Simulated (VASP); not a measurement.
# La8ZnGa6O24 (a cell with a defect) in VASP: single point with PBEsol

Aim: the single point of La8ZnGa6O24 (a cell with a defect) with PBEsol.

Program: VASP 6.6.1. These are calculated values, not measurements. Logs are shortened: lines on timing, memory, paths and dates and some standing lists are left out, and cuts for length are marked.

## 1. The cell of the first run

The cell holds a defect, 39 atoms: a = 7.729 Å, b = 7.729 Å, c = 7.729 Å, α = 90.00°, β = 90.00°, γ = 90.00°.

## 2. Single point, PBEsol, collinear spin

Contents of INCAR:

```
SYSTEM = La8ZnGa6O24
PREC = Accurate
ENCUT = 520
EDIFF = 1E-6
ISMEAR = -1
SIGMA = 0.05
LREAL = Auto
LASPH = .True.
NELM = 200
ALGO = Normal
ISIF = 2
LWAVE = .False.
LCHARG = .False.
ISPIN = 2
MAGMOM = 0 0 0 0 0 0 0 0 0.364 0 0 0 0 0 0 0.364 0.364 0 0 0 0 0 0 0.364 0.364 0 0 0.364 0.364 0 0 0.364 0.364 0.364 0.364 0 0 0 0
LORBIT = 11
LMAXMIX = 6
GGA = PS
NBANDS = 190
ISYM = -1
GGA_COMPAT = .False.
```

Contents of KPOINTS:

```
explicit points
1
Reciprocal
  0.25000000   0.25000000   0.25000000 1
```

Contents of POSCAR:

```
La8ZnGa6O24
1.0
    7.7293080000      0.0000000000      0.0000000000
    0.0000000000      7.7293080000      0.0000000000
    0.0000000000      0.0000000000      7.7293080000
La Zn Ga O
8 1 6 24
Direct
    0.0266070000      0.0090360000      0.9830550000
    0.0199070000      0.0049090000      0.4930130000
    0.9875700000      0.4960410000      0.0055050000
    0.0002000000      0.4901750000      0.5237430000
    0.5003030000      0.0101720000      0.9756820000
    0.5127030000      0.0044370000      0.4939030000
    0.4805190000      0.4955490000      0.0063390000
    0.4739200000      0.4915530000      0.5162110000
    0.2501990000      0.2502350000      0.2496670000
    0.2501560000      0.7502140000      0.2496490000
    0.2501930000      0.7502710000      0.7496780000
    0.7502070000      0.2502090000      0.2496870000
    0.7501360000      0.2502490000      0.7496830000
    0.7502210000      0.7502230000      0.2497350000
    0.7502100000      0.7502710000      0.7496210000
    0.2713670000      0.2286730000      0.0113300000
    0.2291090000      0.2717830000      0.4880420000
    0.2851260000      0.7800120000      0.0014150000
    0.2153210000      0.7204210000      0.4979140000
    0.7273450000      0.2920320000      0.0019290000
    0.7729740000      0.2084380000      0.4974760000
    0.7165170000      0.7048520000      0.9990710000
    0.7839040000      0.7956850000      0.5002850000
    0.9946830000      0.2036090000      0.2280140000
    0.9902300000      0.2823220000      0.7704720000
    0.9997400000      0.7958260000      0.2149110000
    0.9984120000      0.7129020000      0.7815760000
    0.5057340000      0.2969010000      0.2714080000
    0.5100390000      0.2181610000      0.7289710000
    0.5006330000      0.7046010000      0.2842740000
    0.5019690000      0.7875750000      0.7177770000
    0.2874680000      0.9956220000      0.2824660000
    0.2228800000      0.9921250000      0.7306200000
    0.2128630000      0.5048150000      0.2169480000
    0.2774360000      0.5083480000      0.7686200000
    0.6972870000      0.9995050000      0.2169500000
    0.7810580000      0.9979860000      0.7943710000
    0.8030180000      0.5009250000      0.2825220000
    0.7192720000      0.5025390000      0.7050510000
```

Potentials or basis: VASP PAW PBE potentials, release 64 (La, Zn, Ga_d, O).

On the command line:

```sh
cat potpaw_PBE.64/La/POTCAR potpaw_PBE.64/Zn/POTCAR potpaw_PBE.64/Ga_d/POTCAR potpaw_PBE.64/O/POTCAR > POTCAR
mpirun -np 1 vasp_std > vasp.out
```

OUTCAR:

```text
SYSTEM = La8ZnGa6O24
   PREC = Accurate
   ENCUT = 520
   EDIFF = 1E-6
   ISMEAR = -1
   LREAL = Auto
   LASPH = .True.
   NELM = 200
   ISIF = 2
   ISPIN = 2
   LORBIT = 11
   GGA = PS
   ISYM = -1

 ion  position               nearest neighbor table
   1  0.027  0.009  0.983-  37 2.40  24 2.43  26 2.44  33 2.47  16 2.55  18 2.67  25 2.69  27 2.78
                            11 3.20   9 3.27   5 3.66
   2  0.020  0.005  0.493-  33 2.42  23 2.44  21 2.47  24 2.57  17 2.62  32 2.63  19 2.67  26 2.69
                             9 3.21  10 3.25
   3  0.988  0.496  0.006-  34 2.39  27 2.41  25 2.46  20 2.56  38 2.57  22 2.65  12 3.25  14 3.28
                            13 3.30   9 3.36
   4  0.000  0.490  0.524-  38 2.41  19 2.44  17 2.46  25 2.49  39 2.59  27 2.63  21 2.80  13 3.20
                            15 3.29  11 3.29   8 3.66
   5  0.500  0.010  0.976-  36 2.41  18 2.44  16 2.46  29 2.50  37 2.58  31 2.63  20 2.80  13 3.20
                            15 3.29  11 3.29   1 3.66
   6  0.513  0.004  0.494-  32 2.39  31 2.41  29 2.46  21 2.56  36 2.57  23 2.65  12 3.25  14 3.29
                            13 3.30   9 3.36
   7  0.481  0.496  0.006-  35 2.42  22 2.44  20 2.47  28 2.57  16 2.62  34 2.63  18 2.67  30 2.69
                             9 3.21  10 3.25
   8  0.474  0.492  0.516-  39 2.39  28 2.43  30 2.44  35 2.48  17 2.55  19 2.67  29 2.69  31 2.78
                            11 3.20   9 3.27   4 3.66
   9  0.250  0.250  0.250-  16 1.86  17 1.86  34 2.00  32 2.01  24 2.01  28 2.01   7 3.21   2 3.21
                             1 3.27   8 3.27   6 3.36   3 3.36
  10  0.250  0.750  0.250-  34 1.94  32 1.94  18 1.95  19 1.95  26 1.99  30 1.99   2 3.25   7 3.25

  11  0.250  0.750  0.750-  33 1.89  35 1.89  18 1.98  19 1.98  31 1.98  27 1.98   1 3.20   8 3.20
                             5 3.29   4 3.29
  12  0.750  0.250  0.250-  24 1.93  28 1.93  20 1.95  21 1.95  36 2.00  38 2.00   3 3.25   6 3.25
[... 9 lines left out ...]
  18  0.285  0.780  0.001-  10 1.95  11 1.98   5 2.44   7 2.67   1 2.67
  19  0.215  0.720  0.498-  10 1.95  11 1.98   4 2.44   2 2.67   8 2.67
  20  0.727  0.292  0.002-  12 1.95  13 1.98   7 2.47   3 2.56   5 2.80
  21  0.773  0.208  0.497-  12 1.95  13 1.98   2 2.47   6 2.56   4 2.80
  22  0.717  0.705  0.999-  15 1.98  14 1.99   7 2.44   3 2.65
  23  0.784  0.796  0.500-  15 1.98  14 1.99   2 2.44   6 2.65
  24  0.995  0.204  0.228-  12 1.93   9 2.01   1 2.43   2 2.57
  25  0.990  0.282  0.770-  13 1.88   3 2.46   4 2.49   1 2.69
  26  1.000  0.796  0.215-  14 1.98  10 1.99   1 2.44   2 2.69
  27  0.998  0.713  0.782-  15 1.96  11 1.98   3 2.41   4 2.63   1 2.78
  28  0.506  0.297  0.271-  12 1.93   9 2.01   8 2.43   7 2.57
  29  0.510  0.218  0.729-  13 1.88   6 2.46   5 2.50   8 2.69
  30  0.501  0.705  0.284-  14 1.98  10 1.99   8 2.44   7 2.69
  31  0.502  0.788  0.718-  15 1.96  11 1.98   6 2.41   5 2.63   8 2.78
  32  0.287  0.996  0.282-  10 1.94   9 2.01   6 2.39   2 2.63
[... 191 lines left out ...]
 fundamental gap:      0.0582264277
 Fermi energy:         6.2014087648

 spin component 1

 k-point     1 :       0.2500    0.2500    0.2500
  band No.  band energies     occupation
      1     -23.6229      1.00000
      2     -23.5811      1.00000
      3     -23.5644      1.00000
      4     -23.5335      1.00000
      5     -23.5200      1.00000
      6     -23.5130      1.00000
[... 165 lines left out ...]
    172      11.2443      0.00000
    173      11.2739      0.00000
 Fermi energy:         6.2014087648

 spin component 2

 k-point     1 :       0.2500    0.2500    0.2500
  band No.  band energies     occupation
      1     -23.6229      1.00000
      2     -23.5811      1.00000
      3     -23.5645      1.00000
      4     -23.5335      1.00000
      5     -23.5200      1.00000
      6     -23.5130      1.00000
[... 165 lines left out ...]
    172      11.2442      0.00000
    173      11.2739      0.00000
 [bands above 173 left out]

------------------------ aborting loop because EDIFF is reached ----------------------------------------

  FORCE on cell =-STRESS in cart. coord.  units (eV):
  Direction    XX          YY          ZZ          XY          YZ          ZX
  --------------------------------------------------------------------------------------
  -------------------------------------------------------------------------------------
  Total        8.1201509      8.1031000      5.4314093      0.7941148      0.4017073      2.4545542
  in kB       28.1742809     28.1151198     18.8452228      2.7553198      1.3937936      8.5165042
  external PRESSURE =      25.0448745 kB  Pullay stress =       0.0000000 kB

 VOLUME and BASIS-vectors are now :
 -----------------------------------------------------------------------------
  energy-cutoff  :      520.00
  volume of cell :      461.77
      direct lattice vectors                 reciprocal lattice vectors
     7.729308000  0.000000000  0.000000000     0.129377688  0.000000000  0.000000000
     0.000000000  7.729308000  0.000000000     0.000000000  0.129377688  0.000000000
     0.000000000  0.000000000  7.729308000     0.000000000  0.000000000  0.129377688

 POSITION                                       TOTAL-FORCE (eV/Angst)
 -----------------------------------------------------------------------------------
      0.20565      0.06984      7.59833        -0.000451      0.005569     -0.038005
      0.15387      0.03794      3.81065         0.035506      0.023386      0.008760
      7.63323      3.83405      0.04255         0.022567      0.047652     -0.019834
      0.00155      3.78871      4.04817         0.004200     -0.012735      0.048860
      3.86700      0.07862      7.54135        -0.005394      0.013985     -0.047275
      3.96284      0.03429      3.81753        -0.020719     -0.042379      0.020944
[... 31 lines left out ...]
      6.20677      3.87180      2.18370         0.023296     -0.008328      0.017857
      5.55947      3.88428      5.44956        -0.004930     -0.001212     -0.000387
 -----------------------------------------------------------------------------------
    total drift:                                0.010298      0.009384     -0.014797

  FREE ENERGIE OF THE ION-ELECTRON SYSTEM (eV)
  ---------------------------------------------------
  free  energy   TOTEN  =      -288.7489154654 eV

  energy  without entropy=     -288.5417830564  energy(sigma->0) =     -288.64534926

 total charge

# of ion       s       p       d       f       tot
--------------------------------------------------
    1        2.030   5.686   0.612   0.229   8.557
    2        2.027   5.689   0.591   0.220   8.527
    3        2.028   5.685   0.609   0.223   8.544
    4        2.028   5.686   0.601   0.221   8.537
    5        2.028   5.686   0.601   0.221   8.537
    6        2.028   5.685   0.609   0.223   8.544
[... 31 lines left out ...]
   38        1.557   3.452   0.000   0.000   5.009
   39        1.558   3.466   0.000   0.000   5.024
--------------------------------------------------
tot         58.318 133.561  76.460   1.787 270.126

 magnetization (x)

# of ion       s       p       d       f       tot
--------------------------------------------------
    1        0.000  -0.000   0.000   0.000   0.000
    2        0.000  -0.000   0.000   0.000   0.000
    3        0.000  -0.000   0.000  -0.000  -0.000
    4        0.000  -0.000   0.001   0.000   0.000
    5       -0.000   0.000  -0.001  -0.000  -0.000
    6       -0.000   0.000  -0.000   0.000   0.000
[... 31 lines left out ...]
   38       -0.000  -0.004   0.000   0.000  -0.004
   39       -0.000  -0.010   0.000   0.000  -0.010
--------------------------------------------------
tot         -0.000  -0.003  -0.000   0.000  -0.004
```

OSZICAR:

```text
N       E                     dE             d eps       ncg     rms          rms(c)
DAV:   1     0.575942502323E+04    0.57594E+04   -0.11091E+05   776   0.293E+03
DAV:   2     0.221921876879E+04   -0.35402E+04   -0.32918E+04   760   0.872E+02
DAV:   3     0.677326454479E+03   -0.15419E+04   -0.13660E+04   856   0.375E+02
[... 31 lines left out ...]
DAV:  35    -0.288748899196E+03   -0.82636E-05   -0.33586E-05  1024   0.221E-02    0.878E-03
DAV:  36    -0.288748908537E+03   -0.93411E-05   -0.12592E-04  1088   0.301E-02    0.100E-02
DAV:  37    -0.288748919873E+03   -0.11337E-04   -0.67157E-05  1216   0.234E-02    0.137E-02
DAV:  38    -0.288748915616E+03    0.42574E-05   -0.18577E-05  1064   0.166E-02    0.166E-02
DAV:  39    -0.288748915465E+03    0.15046E-06   -0.29754E-06   704   0.780E-03
   1 F= -.28874892E+03 E0= -.28864535E+03  d E =-.207132E+00  mag=    -0.0042
```

It took 29 min on 1 thread of AMD EPYC 7R43 (Zen 3), shared host; peak memory 0.74 GiB.

Results:

```
Free energy                                           : -288.7489 eV
Pressure                                              : 2.5 GPa
Largest force                                         : 0.178 eV/Å
Net moment                                            : 0.00 μB per cell
Site moments                                          : La +0.00, -0.00 (each value once); Zn -0.00; Ga -0.00, +0.00 (each value once); O +0.02, -0.02, -0.00, +0.00, -0.01, +0.01, -0.03, +0.03 (each value once) μB
Valence electrons inside the program's atomic spheres : La 8.56, 8.53, 8.54 (each value once); Zn 11.03; Ga 11.79, 11.87, 11.78, 11.86, 11.69, 11.76; O 4.93, 5.03, 5.02, 5.01, 4.96, 4.97 (each value once)
```

Forces in eV/Å, atoms in the order of the input:
```
La   0.000  0.006 -0.038
La   0.036  0.023  0.009
La   0.023  0.048 -0.020
La   0.004 -0.013  0.049
La  -0.005  0.014 -0.047
La  -0.021 -0.042  0.021
La  -0.041 -0.022 -0.011
La  -0.004 -0.010  0.042
Zn   0.003  0.001  0.002
Ga   0.001  0.001 -0.002
Ga   0.002 -0.004 -0.002
Ga  -0.001  0.000  0.000
Ga   0.001  0.001 -0.001
Ga   0.001  0.002 -0.005
Ga   0.000  0.000  0.002
O    0.032 -0.048 -0.169
O   -0.032  0.046  0.167
O   -0.023  0.033  0.021
O    0.023 -0.030 -0.023
O    0.003  0.016 -0.004
O   -0.001 -0.018  0.006
O   -0.018  0.011  0.029
O    0.014 -0.012 -0.027
O    0.003 -0.033 -0.022
O    0.051  0.013  0.020
O    0.009  0.033 -0.017
O   -0.033 -0.010  0.002
O   -0.005  0.030  0.019
O   -0.048 -0.015 -0.020
O   -0.011 -0.033  0.020
O    0.033  0.010 -0.003
O    0.023 -0.018  0.030
O   -0.054  0.058  0.002
O   -0.023  0.020 -0.032
O    0.056 -0.057  0.002
O   -0.022  0.010 -0.016
O    0.007 -0.002  0.000
O    0.023 -0.008  0.018
O   -0.005 -0.001  0.000
```

Stress tensor (GPa, compression positive):
```
2.82 0.28 0.85
0.28 2.81 0.14
0.85 0.14 1.88
```

Caveat: the PAW data sets were made with another functional, which shifts forces and pressure a little; spin-orbit coupling is left out, which moves the levels of the heavy elements.
